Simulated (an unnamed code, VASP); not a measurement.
# One calculation of SnO, two programs

File INCAR:

```
ALGO     = Normal         # electronic algorithm
DIPOL    = 0.5 0.5 0.406
EDIFF    = 1E-6           # SCF threshold, eV
ENCUT    = 520            # plane-wave cutoff, eV
GGA      = PE             # functional
GGA_COMPAT= False        
IDIPOL   = 3            
ISIF     = 2              # what is computed and relaxed
ISMEAR   = 0              # smearing method
IVDW     = 12             # dispersion correction
LASPH    = True           # aspherical terms in the spheres
LCHARG   = False          # write CHGCAR
LDIPOL   = True         
LREAL    = False          # projectors in reciprocal space
LWAVE    = False          # write WAVECAR
NBANDS   = 50             # bands
NELM     = 120            # most SCF steps
NELMDL   = -8           
PREC     = Accurate       # precision mode
SIGMA    = 0.05           # smearing width, eV
```

The input KPOINTS:

```
k-points
0
Gamma
  7 7 1
```

The input POSCAR:

```
SnO
1.0
    3.8201526160      0.0002954389      0.0000000000
   -0.0003145156      3.8201526145      0.0000000000
    0.0000000000      0.0000000000     22.2260756252
Sn O
4 4
Direct
    0.9999453016      0.9999453016      0.2024648920
    0.4999453016      0.4999453016      0.3087831576
    0.8749453016      0.8749453016      0.5022496099
    0.3749453016      0.3749453016      0.6085678756
    0.9999461184      0.4999461184      0.2556240248
    0.4999461184      0.9999461184      0.2556240248
    0.8749461184      0.3749461184      0.5554087427
    0.3749461184      0.8749461184      0.5554087427
```

Input for the unnamed code:

```yaml
crystal:
  lattice:
    - [3.820152616, 0.0002954389, 0.0]
    - [-0.0003145156, 3.8201526145, 0.0]
    - [0.0, 0.0, 22.2260756252]
  atoms:
    - { symbol: Sn, position: [0.9999453016, 0.9999453016, 0.202464892] }
    - { symbol: O, position: [0.9999461184, 0.4999461184, 0.2556240248] }
    - { symbol: O, position: [0.4999461184, 0.9999461184, 0.2556240248] }
    - { symbol: Sn, position: [0.4999453016, 0.4999453016, 0.3087831576] }
    - { symbol: Sn, position: [0.8749453016, 0.8749453016, 0.5022496099] }
    - { symbol: O, position: [0.8749461184, 0.3749461184, 0.5554087427] }
    - { symbol: O, position: [0.3749461184, 0.8749461184, 0.5554087427] }
    - { symbol: Sn, position: [0.3749453016, 0.3749453016, 0.6085678756] }
basis:
  ecutwfc: 420
kpoints:
  mp_grid: { grid: [7, 7, 1] }
hamiltonian:
  xc: pbe
  pseudopotentials: { kind: paw, paw: { folder: soft_1 } }
  dispersion: d3bj
scf:
  occupations: { method: gaussian, width: 0.05 }
output:
  forces: true
  eigenvalues: true
efield:
  axis: 3
  dipole_correction: true
  ramp_width: 0.04
```

Alike in both runs: task single point; functional PBE; dispersion D3(BJ); k mesh 7 × 7 × 1; occupations gaussian, width 0.05 eV; no spin polarisation.

|  | VASP | unnamed code |
| --- | --- | --- |
| version | VASP 6.6.1 | unnamed code |
| potentials or method | VASP PAW PBE potentials, release 64 (Sn_d, O) | scalar-relativistic, plane waves, PAW |
| plane-wave cutoff (eV) | 520 | 420 |
| valence electrons in the cell | 80 | 80 |

|  | VASP | unnamed code | unnamed code less VASP |
| --- | --- | --- | --- |
| gap on the k mesh at the Fermi level (eV) | 2.58 | 2.63 | +0.045 |
| least direct gap on the mesh (eV) | 2.60 | 2.65 | +0.043 |
| rms of the force components (eV/Å) | 0.055 | 0.023 | -0.0322 |

How long it took:

|  | unnamed code | VASP |
| --- | --- | --- |
| wall time | 31 s | not given |
| run on | 2 threads | 1 core |
| processor | Arm Neoverse N1 | virtual AMD Turin |
| launch command | `dft run input.yaml --threads 2 --pin off --max-ram 6144MiB --backend cpu --events-out ev --progress --plain --runs-dir out` | `mpirun -np 1 vasp_std > vasp.out` |

Each time is that of a single run on a shared host, so it is rough. A run may also have computed things that aren't shown. The unnamed code was a development build. These times show the scale of the cost.
